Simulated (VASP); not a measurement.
# CsLiCr2Te2S3 (R32) in VASP: a series of runs

The runs below take CsLiCr2Te2S3 through single point, with PBE.

All numbers are computed with VASP 6.6.1; they aren't measurements. Logs are shortened: lines on timing, memory, paths and dates and some standing lists are left out, and cuts for length are marked.

### 1 The cell of the first run

The structure is trigonal, space group R32 (No. 155). The conventional cell has a = 6.639 Å, b = 6.639 Å, c = 20.639 Å, α = 90.00°, β = 90.00°, γ = 120.00°. Within 5.2 Å of Cs (site symmetry 32) lie 6 Te at 3.84 Å and 6 S at 4.04 Å and 8 Cr at 4.16 to 4.70 Å and 6 Li at 5.15 Å. Within 3.2 Å of Li (site symmetry 32) lie 3 S at 2.41 Å. Within 3.0 Å of Cr (site symmetry 3) lie 3 S at 2.24 Å and 1 Te at 2.45 Å. Te (site symmetry 3) has 1 Cr at 2.45 Å within 3.2 Å. S (site symmetry 2) has 2 Cr at 2.24 Å and 1 Li at 2.41 Å within 3.0 Å.

### 2 Single point, PBE, collinear spin, ferromagnetic start (29.18 Å³/atom)

File INCAR:

```
ALGO = Normal ; EDIFF = 1E-6
ENCUT = 520 ; GGA = PE
ISIF = 2 ; ISMEAR = -1
ISPIN = 2 ; LASPH = T
LCHARG = F ; LMAXMIX = 4
LORBIT = 11 ; LREAL = F
LWAVE = F ; MAGMOM = 0 0 3 3 0 0 0 0 0
NBANDS = 47 ; NELM = 150
PREC = Accurate ; SIGMA = 0.05
```

File KPOINTS:

```
k-points
0
Gamma
  4 4 4
```

File POSCAR:

```
CsLiCr2Te2S3
1.0
    3.3192900000      1.9163900000      6.8798200000
   -3.3192900000      1.9163900000      6.8798200000
    0.0000000000     -3.8327900000      6.8798200000
Cs Li Cr Te S
1 1 2 2 3
Direct
    0.0000000000      0.0000000000      0.0000000000
    0.5000000000      0.5000000000      0.5000000000
    0.7984800000      0.7984800000      0.7984800000
    0.2015200000      0.2015200000      0.2015200000
    0.6799000000      0.6799000000      0.6799000000
    0.3201000000      0.3201000000      0.3201000000
    0.1362600000      0.8637400000      0.5000000000
    0.5000000000      0.1362600000      0.8637400000
    0.8637400000      0.5000000000      0.1362600000
```

Potentials or basis: VASP PAW PBE potentials, release 64 (Cs_sv, Li_sv, Cr_pv, Te, S).

On the command line:

```sh
$ cat potpaw_PBE.64/Cs_sv/POTCAR potpaw_PBE.64/Li_sv/POTCAR potpaw_PBE.64/Cr_pv/POTCAR potpaw_PBE.64/Te/POTCAR potpaw_PBE.64/S/POTCAR > POTCAR
$ mpirun -np 1 vasp_std > vasp.out
```

OUTCAR:

```text
EDIFF = 1E-6
   ENCUT = 520
   GGA = PE
   ISIF = 2
   ISMEAR = -1
   ISPIN = 2
   LASPH = T
   LORBIT = 11
   LREAL = F
   NELM = 150
   PREC = Accurate

 ion  position               nearest neighbor table
   1  0.000  0.000  0.000-
   2  0.500  0.500  0.500-   7 2.41   8 2.41   9 2.41
   3  0.798  0.798  0.798-   7 2.24   8 2.24   9 2.24   5 2.45
   4  0.202  0.202  0.202-   7 2.24   9 2.24   8 2.24   6 2.45
   5  0.680  0.680  0.680-   3 2.45
   6  0.320  0.320  0.320-   4 2.45
   7  0.136  0.864  0.500-   3 2.24   4 2.24   2 2.41
   8  0.500  0.136  0.864-   3 2.24   4 2.24   2 2.41
   9  0.864  0.500  0.136-   4 2.24   3 2.24   2 2.41

  LATTYP: Found a trigonal (rhomboedric) cell.
 ALAT       =     7.8754149077
 COS(alpha) =     0.6447177554

  Lattice vectors:

 A1 = (   3.3192900000,   1.9163900000,   6.8798200000)
 A2 = (  -3.3192900000,   1.9163900000,   6.8798200000)
 A3 = (   0.0000000000,  -3.8327900000,   6.8798200000)

Analysis of symmetry for initial positions (statically):
=====================================================================
 Subroutine PRICEL returns:
 Original cell was already a primitive cell.

 Routine SETGRP: Setting up the symmetry group for a
 trigonal (rhombohedral) supercell.

 Subroutine GETGRP returns: Found  6 space group operations
 (whereof  6 operations were pure point group operations)
 out of a pool of 12 trial point group operations.

The static configuration has the point symmetry D_3 .

Analysis of symmetry for dynamics (positions and initial velocities):
=====================================================================
 Subroutine PRICEL returns:
 Original cell was already a primitive cell.

 Routine SETGRP: Setting up the symmetry group for a
 trigonal (rhombohedral) supercell.

 Subroutine GETGRP returns: Found  6 space group operations
 (whereof  6 operations were pure point group operations)
 out of a pool of 12 trial point group operations.

The dynamic configuration has the point symmetry D_3 .

Analysis of structural, dynamic, and magnetic symmetry:
=====================================================================
 Subroutine PRICEL returns:
 Original cell was already a primitive cell.

 Routine SETGRP: Setting up the symmetry group for a
 trigonal (rhombohedral) supercell.
[... 149 lines left out ...]
  ext. energy  EPLUGINS =         0.00000000
  ---------------------------------------------------
  free energy    TOTEN  =       -45.68191174 eV

  energy without entropy =      -45.66274120  energy(sigma->0) =      -45.67232647

 E-fermi :   2.9111     XC(G=0):  -8.3941

 val. band max:        2.8802200724   @ k =   0.5000   0.5000   0.0000
 cond. band min:       2.9880403521   @ k =   0.0000   0.0000   0.0000
 fundamental gap:      0.1078202797
 Fermi energy:         2.9111416400

 spin component 1

 k-point     1 :       0.0000    0.0000    0.0000
  band No.  band energies     occupation
      1     -43.1393      1.00000
      2     -41.4224      1.00000
      3     -41.4224      1.00000
      4     -41.4198      1.00000
      5     -41.4198      1.00000
      6     -41.3219      1.00000
[... 613 lines left out ...]
     44       7.6311      0.00000
     45       8.2829      0.00000
 Fermi energy:         2.9111416400

 spin component 2

 k-point     1 :       0.0000    0.0000    0.0000
  band No.  band energies     occupation
      1     -43.1298      1.00000
      2     -39.2028      1.00000
      3     -39.2021      1.00000
      4     -38.9649      1.00000
      5     -38.9649      1.00000
      6     -38.9614      1.00000
[... 613 lines left out ...]
     44       7.7954      0.00000
     45       8.1977      0.00000
 [bands above 45 left out]

------------------------ aborting loop because EDIFF is reached ----------------------------------------

  FORCE on cell =-STRESS in cart. coord.  units (eV):
  Direction    XX          YY          ZZ          XY          YZ          ZX
  --------------------------------------------------------------------------------------
  -------------------------------------------------------------------------------------
  Total       -0.0003885     -0.0003885     -0.1562609      0.0000000      0.0000001      0.0000000
  in kB       -0.0023706     -0.0023706     -0.9534605      0.0000000      0.0000005      0.0000000
  external PRESSURE =      -0.3194005 kB  Pullay stress =       0.0000000 kB

 VOLUME and BASIS-vectors are now :
 -----------------------------------------------------------------------------
  energy-cutoff  :      520.00
  volume of cell :      262.58
      direct lattice vectors                 reciprocal lattice vectors
     3.319290000  1.916390000  6.879820000     0.150634624  0.086968924  0.048450922
    -3.319290000  1.916390000  6.879820000    -0.150634624  0.086968924  0.048450922
     0.000000000 -3.832790000  6.879820000     0.000000000 -0.173937849  0.048450796

 POSITION                                       TOTAL-FORCE (eV/Angst)
 -----------------------------------------------------------------------------------
      0.00000      0.00000      0.00000        -0.000000      0.000000     -0.000000
      0.00000     -0.00001     10.31973        -0.000000      0.000000     -0.000000
      0.00000     -0.00001     16.48020        -0.000000      0.000000     -0.020733
      0.00000     -0.00000      4.15926        -0.000000     -0.000000      0.020733
      0.00000     -0.00001     14.03277        -0.000000     -0.000000      0.019388
      0.00000     -0.00000      6.60669        -0.000000      0.000000     -0.019388
     -2.41472     -0.00001     10.31973        -0.001138      0.000000     -0.000000
      1.20736     -2.09121     10.31973         0.000569     -0.000985     -0.000000
      1.20736      2.09120     10.31973         0.000569      0.000985     -0.000000
 -----------------------------------------------------------------------------------
    total drift:                                0.000018      0.000000     -0.000000

  FREE ENERGIE OF THE ION-ELECTRON SYSTEM (eV)
  ---------------------------------------------------
  free  energy   TOTEN  =       -45.6819117422 eV

  energy  without entropy=      -45.6627411979  energy(sigma->0) =      -45.67232647

 total charge

# of ion       s       p       d       tot
------------------------------------------
    1        1.835   4.699   0.037   6.570
    2        2.015   0.044   0.000   2.059
    3        0.342   6.287   4.157  10.786
    4        0.342   6.287   4.157  10.786
    5        1.385   1.988   0.020   3.393
    6        1.385   1.988   0.020   3.393
    7        1.330   2.416   0.000   3.746
    8        1.330   2.416   0.000   3.746
    9        1.330   2.416   0.000   3.746
--------------------------------------------------
tot         11.295  28.541   8.390  48.226

 magnetization (x)

# of ion       s       p       d       tot
------------------------------------------
    1       -0.000  -0.006  -0.002  -0.008
    2        0.002   0.002   0.000   0.004
    3        0.032   0.027   2.260   2.319
    4        0.032   0.027   2.260   2.319
    5       -0.006  -0.225   0.003  -0.228
    6       -0.006  -0.225   0.003  -0.228
    7       -0.004  -0.080   0.000  -0.083
    8       -0.004  -0.080   0.000  -0.083
    9       -0.004  -0.080   0.000  -0.083
--------------------------------------------------
tot          0.041  -0.639   4.525   3.927
```

Run time: 15 min. Hardware: 1 thread of Intel Xeon 8481C, shared host; peak memory 0.85 GiB.

What came out:

```yaml
Free_energy: -45.6819 eV
Largest_force: 0.021 eV/Å
Band_gap_on_the_k_mesh: zero (filled and empty bands overlap)
Net_moment: 4.00 μB per cell
Site_moments: Cs -0.01; Li +0.00; Cr +2.32; Te -0.23; S -0.08 μB
Valence_electrons_inside_the_program's_atomic_spheres: Cs 6.57; Li 2.06; Cr 10.79; Te 3.39; S 3.75
```

Forces on the atoms (eV/Å):
```
Cs   0.000  0.000  0.000
Li   0.000  0.000  0.000
Cr   0.000  0.000 -0.021
Cr   0.000  0.000  0.021
Te   0.000  0.000  0.019
Te   0.000  0.000 -0.019
S   -0.001  0.000  0.000
S    0.001 -0.001  0.000
S    0.001  0.001  0.000
```

Caveat: the cutoff is under 1.25 times the usual one of these potentials, so pressure, stress and relaxed cells hold a basis-set (Pulay) error; spin-orbit coupling is left out, which moves the levels of the heavy elements; the run started ferromagnetic, and an antiferromagnetic order may lie lower in energy.

### 3 Single point, PBE, collinear spin, ferromagnetic start

This run uses another cell than the first one, of 24.21 Å³/atom.

File INCAR:

```
SYSTEM = CsLiCr2Te2S3
  ALGO = Normal
  EDIFF = 1E-6
  ENCUT = 520
  GGA = PE
  ISIF = 2
  ISMEAR = -1
  ISPIN = 2
  LASPH = .True.
  LCHARG = .False.
  LMAXMIX = 4
  LORBIT = 11
  LREAL = .False.
  LWAVE = .False.
  MAGMOM = 0 0 3 3 0 0 0 0 0
  NBANDS = 47
  NELM = 150
  PREC = Accurate
  SIGMA = 0.05
```

File KPOINTS:

```
k-points
0
Gamma
  4 4 4
  0 0 0
```

File POSCAR:

```
CsLiCr2Te2S3
1.0
    3.2223299236      1.8604115814      6.0573040538
   -3.2223299236      1.8604115814      6.0573040538
    0.0000000000     -3.7208275650      6.0573027017
Cs Li Cr Te S
1 1 2 2 3
Direct
    0.0000000000      0.0000000000      0.0000000000
    0.5000000000      0.5000000000      0.5000000000
    0.7919808689      0.7919808689      0.7919808689
    0.2080191311      0.2080191311      0.2080191311
    0.6595856754      0.6595856754      0.6595856754
    0.3404143246      0.3404143246      0.3404143246
    0.1378985256      0.8621014744      0.5000000000
    0.5000000000      0.1378985256      0.8621014744
    0.8621014744      0.5000000000      0.1378985256
```

Potentials or basis: VASP PAW PBE potentials, release 64 (Cs_sv, Li_sv, Cr_pv, Te, S).

On the command line:

```sh
$ cat potpaw_PBE.64/Cs_sv/POTCAR potpaw_PBE.64/Li_sv/POTCAR potpaw_PBE.64/Cr_pv/POTCAR potpaw_PBE.64/Te/POTCAR potpaw_PBE.64/S/POTCAR > POTCAR
$ mpirun -np 1 vasp_std > vasp.out
```

Run time: 18 min. Hardware: 1 thread of Intel Xeon 8481C, shared host; peak memory 0.66 GiB.

The run converged. Its results:

```yaml
Free_energy: -45.1568 eV
Largest_force: 0.013 eV/Å
Band_gap_on_the_k_mesh: zero (filled and empty bands overlap)
Net_moment: 4.01 μB per cell
Site_moments: Cs -0.01; Li +0.01; Cr +2.22; Te -0.20; S -0.07 μB
Valence_electrons_inside_the_program's_atomic_spheres: Cs 6.59; Li 2.08; Cr 10.91; Te 3.43; S 3.77
```

Forces on the atoms (eV/Å):
```
Cs   0.000  0.000  0.000
Li   0.000  0.000  0.000
Cr   0.000  0.000 -0.010
Cr   0.000  0.000  0.010
Te   0.000  0.000  0.013
Te   0.000  0.000 -0.013
S    0.002  0.000  0.000
S   -0.001  0.002  0.000
S   -0.001 -0.002  0.000
```

Levels at points of the mesh, in eV from the Fermi level:
Spin up:
| k point | band 31 | band 32 | band 33 | band 34 | band 35 | band 36 | band 37 | band 38 | band 39 | band 40 |
| --- | --- | --- | --- | --- | --- | --- | --- | --- | --- | --- |
| (0.00, 0.00, 0.00) | -1.54 | -0.32 | -0.32 | -0.20 | -0.20 | 0.04 | 0.26 | 0.26 | 1.90 | 1.90 |
| (0.50, 0.00, 0.00) | -1.44 | -1.07 | -0.53 | -0.24 | -0.11 | 0.38 | 0.78 | 0.89 | 1.06 | 1.26 |
| (0.50, 0.50, 0.00) | -1.02 | -0.82 | -0.77 | -0.48 | -0.04 | 0.17 | 0.24 | 0.50 | 0.91 | 1.29 |
| (0.50, 0.50, 0.50) | -1.55 | -1.16 | -1.16 | -0.56 | -0.30 | -0.30 | 0.78 | 0.92 | 0.92 | 1.80 |
Spin down:
```csv
k point,band 29,band 30,band 31,band 32,band 33,band 34
"(0.00, 0.00, 0.00)",-1.38,-0.14,-0.14,0.56,0.56,0.85
"(0.50, 0.00, 0.00)",-1.53,-1.07,-0.72,0.70,0.97,1.10
"(0.50, 0.50, 0.00)",-1.79,-0.84,-0.35,0.62,0.71,1.00
"(0.50, 0.50, 0.50)",-1.85,-0.67,-0.67,0.54,0.54,0.79
```

Caveat: the cutoff is under 1.25 times the usual one of these potentials, so pressure, stress and relaxed cells hold a basis-set (Pulay) error; spin-orbit coupling is left out, which moves the levels of the heavy elements; the run started ferromagnetic, and an antiferromagnetic order may lie lower in energy. With open d or f shells a metallic result of PBE can be an artefact of self-interaction; +U or a hybrid may open a gap.

The gap in the log of VASP goes by the Fermi energy; the results here count the filled bands.